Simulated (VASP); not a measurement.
# Pt (P-1) in VASP: single point with r2SCAN

Aim: the single point of Pt with r2SCAN.

Everything below comes from runs of VASP 6.6.1. Logs are shortened: lines on timing, memory, paths and dates and some standing lists are left out, and cuts for length are marked.

### Step 1. The cell of the first run

The typed cell holds 1 atom: a = 2.789 Å, b = 2.738 Å, c = 2.671 Å, α = 59.09°, β = 59.74°, γ = 60.38°.

### Step 2. Single point, r2SCAN

Input file POSCAR:

```
Pt
1.0
   -0.0320400000      1.9690460000      1.9744990000
    1.9340550000      0.0042200000      1.9382400000
    1.8889390000      1.8876700000      0.0493360000
Pt
1
Direct
    0.8475840000      0.1789220000      0.8733620000
```

Input file INCAR.step1:

```
ALGO = Normal
EDIFF = 1E-5
ENCUT = 550
GGA = PE
GGA_COMPAT = False
ISMEAR = -1
LASPH = True
LCHARG = False
LREAL = False
LWAVE = True
NBANDS = 11
NELM = 120
PREC = Accurate
SIGMA = 0.1
```

Input file INCAR.step2:

```
ALGO = Normal
EDIFF = 1E-6
ENCUT = 550
GGA_COMPAT = False
ISIF = 2
ISMEAR = -1
ISTART = 1
LASPH = True
LCHARG = False
LMIXTAU = True
LREAL = False
LWAVE = False
METAGGA = R2SCAN
NBANDS = 11
NELM = 120
PREC = Accurate
SIGMA = 0.1
```

Input file KPOINTS:

```
Automatic mesh
0
Gamma
  8 8 8
  0 0.5 0.5
```

Potentials or basis: VASP PAW PBE potentials, release 64 (Pt).

Command:

```
$ cat potpaw_PBE.64/Pt/POTCAR > POTCAR
$ cp INCAR.step1 INCAR
$ mpirun -np 1 vasp_std > vasp.out
$ cp INCAR.step2 INCAR
$ mpirun -np 1 vasp_std > vasp.out
```

OUTCAR:

```text
EDIFF = 1E-6
   ENCUT = 550
   ISIF = 2
   ISMEAR = -1
   ISTART = 1
   LASPH = True
   LREAL = False
   METAGGA = R2SCAN
   NELM = 120
   PREC = Accurate

 ion  position               nearest neighbor table
   1  0.848  0.179  0.873-

  LATTYP: Found a triclinic cell.
 ALAT       =     2.6678413891
 B/A-ratio  =     1.0263469618
 C/A-ratio  =     1.0198701806
 COS(alpha) =     0.0022137171
 COS(beta)  =     0.4679165961
 COS(gamma) =     0.5120478707

  Lattice vectors:

 A1 = (   0.0451160000,  -1.8834500000,   1.8889040000)
 A2 = (   1.9340550000,   0.0042200000,   1.9382400000)
 A3 = (  -1.9209790000,   0.0813760000,   1.9251630000)

Analysis of symmetry for initial positions (statically):
=====================================================================
 Subroutine PRICEL returns:
 Original cell was already a primitive cell.

 Routine SETGRP: Setting up the symmetry group for a
 triclinic supercell.

 Subroutine GETGRP returns: Found  2 space group operations
 (whereof  1 operations were pure point group operations)
 out of a pool of  2 trial point group operations.

The static configuration has the point symmetry C_1 .
 The point group associated with its full space group is S_2 .

Analysis of symmetry for dynamics (positions and initial velocities):
=====================================================================
 Subroutine PRICEL returns:
 Original cell was already a primitive cell.

 Routine SETGRP: Setting up the symmetry group for a
 triclinic supercell.

 Subroutine GETGRP returns: Found  2 space group operations
 (whereof  1 operations were pure point group operations)
 out of a pool of  2 trial point group operations.

The dynamic configuration has the point symmetry C_1 .
 The point group associated with its full space group is S_2 .

 Subroutine INISYM returns: Found  2 space group operations
 (whereof  1 operations are pure point group operations),
 and found     1 'primitive' translations

----------------------------------------------------------------------------------------

                                     Primitive cell

  volume of cell :      14.3313

  direct lattice vectors                    reciprocal lattice vectors
    -0.032040000  1.969046000  1.974499000    -0.255283543  0.248811653  0.254190620
     1.934055000  0.004220000  1.938240000     0.253295475 -0.260359112  0.263750276
     1.888939000  1.887670000  0.049336000     0.265722363  0.270797929 -0.265738212
[... 81 lines left out ...]
   NELM   =    120;   NELMIN=  2; NELMDL=  0     # of ELM steps
   EDIFF  = 0.1E-05   stopping-criterion for ELM
   LREAL  =      F    real-space projection
   EDIFFG = 0.1E-04   stopping-criterion for IOM
   NSW    =      0    number of steps for IOM
   IBRION =     -1    ionic relax: 0-MD 1-quasi-New 2-CG
   NFREE  =      0    steps in history (QN), initial steepest desc. (CG)
   ISIF   =      2    stress and relaxation
   ISYM   =      2    0-nonsym 1-usesym 2-fastsym
   POTIM  = 0.5000    time-step for ionic-motion
   TEBEG  =    0.0;   TEEND  =   0.0 temperature during run
   PSTRESS=    0.0 pullay stress
   NELECT =      10.0000    total number of electrons
   NUPDOWN=      -1.0000    fix difference up-down
   EMIN   =  10.00;   EMAX   =-10.00  energy-range for DOS
   EFERMI =   0.00;   METHOD = LEGACY
   ISMEAR =    -1;   SIGMA  =   0.10  broadening in eV -4-tet -1-fermi 0-gaus
   EFERMI_NEDOS =   21; number of points for ismear=-14 and -15
   IALGO  =     38    algorithm
   IMIX   =      4    mixing-type and parameters
     AMIX     =   0.40;   BMIX     =  1.00
     AMIX_MAG =   1.60;   BMIX_MAG =  1.00
  volume/ion in A,a.u.               =      14.33        96.71
  Fermi-wavevector in a.u.,A,eV,Ry     =   1.452043  2.743963 28.686915  2.108429
  Thomas-Fermi vector in A             =   2.569470
   LORBIT       =      0    0 simple, 1 ext, 2 COOP (PROOUT), +10 PAW based schemes
   METAGGA = R2SCAN    functional components
   LHFCALC =     F    Hartree Fock is set to
   AEXX    =    0.0000 exact exchange contribution
   IVDW    =     0    specifies the selected vdW correction
   LEPSILON=     F    determine dielectric tensor
   LRPA    =     F    only Hartree local field effects (RPA)
 non-spin polarized calculation
  energy-cutoff  :      550.00
  volume of cell :       14.33
 maximum number of plane-waves:       430
 NGX is ok and might be reduce to    24

 number of electron      10.0000001 magnetization

 Free energy of the ion-electron system (eV)
  ---------------------------------------------------
  ext. energy  EPLUGINS =         0.00000000
  ---------------------------------------------------
  free energy    TOTEN  =       -51.44913630 eV

  energy without entropy =      -51.40615246  energy(sigma->0) =      -51.42764438

 E-fermi :  12.0578     XC(G=0): -14.9895

 val. band max:       12.0576722744   @ k =  -0.2500   0.1875   0.1875
 cond. band min:      12.0708775596   @ k =   0.1250  -0.0625   0.4375
 fundamental gap:      0.0132052853
 Fermi energy:        12.0578262155

 k-point     1 :       0.0000    0.0625    0.0625
  band No.  band energies     occupation
      1       1.1537      2.00000
      2       7.4235      2.00000
      3       7.6348      2.00000
      4       8.2645      2.00000
      5      10.0096      2.00000
      6      10.2626      2.00000
      7      27.6663      0.00000
      8      31.8312      0.00000
      9      32.4398      0.00000
     10      33.8805      0.00000
     11      40.2575      0.00000
[... 309 lines left out ...]
 k-point    24 :      -0.1250    0.3125    0.0625
  band No.  band energies     occupation
      1       4.6871      2.00000
      2       7.1475      2.00000
      3       7.3494      2.00000
      4       8.9039      2.00000
      5      10.5716      2.00000
      6      12.7011      0.00321
      7      23.7625      0.00000
      8      28.1880      0.00000
      9      30.7060      0.00000
     10      35.3395      0.00000
     11      37.4387      0.00000

 [... further k-points ...]
[... 5 lines left out ...]
  --------------------------------------------------------------------------------------
  -------------------------------------------------------------------------------------
  Total        1.7372817      2.3766291      2.1954783      0.3888231     -0.5014480     -0.0535804
  in kB      194.2203462    265.6965351    245.4446926     43.4686848    -56.0596470     -5.9900553
  external PRESSURE =     235.1205246 kB  Pullay stress =       0.0000000 kB

 VOLUME and BASIS-vectors are now :
 -----------------------------------------------------------------------------
  energy-cutoff  :      550.00
  volume of cell :       14.33
      direct lattice vectors                 reciprocal lattice vectors
    -0.032040000  1.969046000  1.974499000    -0.255283543  0.248811653  0.254190620
     1.934055000  0.004220000  1.938240000     0.253295475 -0.260359112  0.263750276
     1.888939000  1.887670000  0.049336000     0.265722363  0.270797929 -0.265738212

 POSITION                                       TOTAL-FORCE (eV/Angst)
 -----------------------------------------------------------------------------------
      1.96862      3.31831      2.06344        -0.000000     -0.000000     -0.000000
 -----------------------------------------------------------------------------------
    total drift:                               -0.000000      0.000001     -0.000000

  FREE ENERGIE OF THE ION-ELECTRON SYSTEM (eV)
  ---------------------------------------------------
  free  energy   TOTEN  =       -51.4491363024 eV

  energy  without entropy=      -51.4061524567  energy(sigma->0) =      -51.42764438
```

Run time: 2 min. Hardware: 1 thread of Intel Xeon 8481C, shared host; peak memory 0.18 GiB.

Results:

```yaml
Free_energy: -51.4491 eV
Pressure: 23.5 GPa
Band_gap_on_the_k_mesh: zero (bands 5 and 6 overlap by 2.51 eV)
```

Stress tensor (GPa, compression positive):
```
19.42  4.35 -0.60
 4.35 26.57 -5.61
-0.60 -5.61 24.54
```

Levels at points of the mesh, in eV from the Fermi level:
```csv
k point,band 1,band 2,band 3,band 4,band 5,band 6,band 7,band 8,band 9,band 10
"(0.00, 0.06, 0.06)",-10.90,-4.63,-4.42,-3.79,-2.05,-1.80,15.61,19.77,20.38,21.82
```

Caveat: the k points lie up to 0.36 Å⁻¹ apart, too coarse for converged energies and pressures of a metal; the PAW data sets were made with another functional, which shifts forces and pressure a little; spin-orbit coupling is left out, which moves the levels of the heavy elements.
